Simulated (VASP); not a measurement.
Set up this calculation in VASP 6.6.1, as the native input.

```
Task                   : single point
Functional             : PBE
Potentials or basis    : VASP PAW PBE potentials, release 64 (Ca_sv, As)
Cutoff                 : 520 eV
k mesh                 : 6 × 6 × 6
Occupations            : gaussian, width 0.1 eV
Spin                   : no spin polarisation
Dipole correction      : no
Further INCAR settings : ALGO = Normal; EDIFF = 1e-06; NBANDS = 36
```

The structure of Ca4As3 lies in POSCAR:

```
Ca4As3
1.0
    6.2942598434      0.0000000000      0.0000000000
   -3.1471299217      5.4509889224      0.0000000000
    0.0000000000      0.0000000000      7.5335926536
Ca As
4 3
Direct
    0.3333333333      0.6666666667      0.7590922855
    0.3333333333      0.6666666667      0.2409077145
    0.6666666667      0.3333333333      0.2409077145
    0.6666666667      0.3333333333      0.7590922855
    0.7415584757      0.0000000000      0.0000000000
    0.0000000000      0.7415584757      0.0000000000
    0.2584415243      0.2584415243      0.0000000000
```

The cell was generated, and may not be a known phase.

The input as run:

INCAR

```
PREC = Accurate
ENCUT = 520
EDIFF = 1E-6
ISMEAR = 0
SIGMA = 0.1
LREAL = F
LASPH = T
NELM = 100
ALGO = Normal
ISIF = 2
LWAVE = F
LCHARG = F
GGA = PE
NBANDS = 36
```

KPOINTS

```
regular mesh
0
Gamma
  6 6 6
```

Potentials or basis: VASP PAW PBE potentials, release 64 (Ca_sv, As).

Command:

```bash
$ cat potpaw_PBE.64/Ca_sv/POTCAR potpaw_PBE.64/As/POTCAR > POTCAR
$ mpirun -np 1 vasp_std > vasp.out
```

It gave:

```json
{
  "Pressure": "0.1 GPa",
  "Largest force": "0.021 eV/Å",
  "Band gap on the k mesh": "zero (an odd number of electrons rules out a gap without spin polarisation)"
}
```

Caveat: an odd number of electrons without spin polarisation forces a metal; a magnetic or distorted state may lie lower.

It took 2.9 min on 1 thread of Intel(R) Xeon(R) 6975P-C (Granite Rapids), on a shared host, peak memory 0.45 GiB.
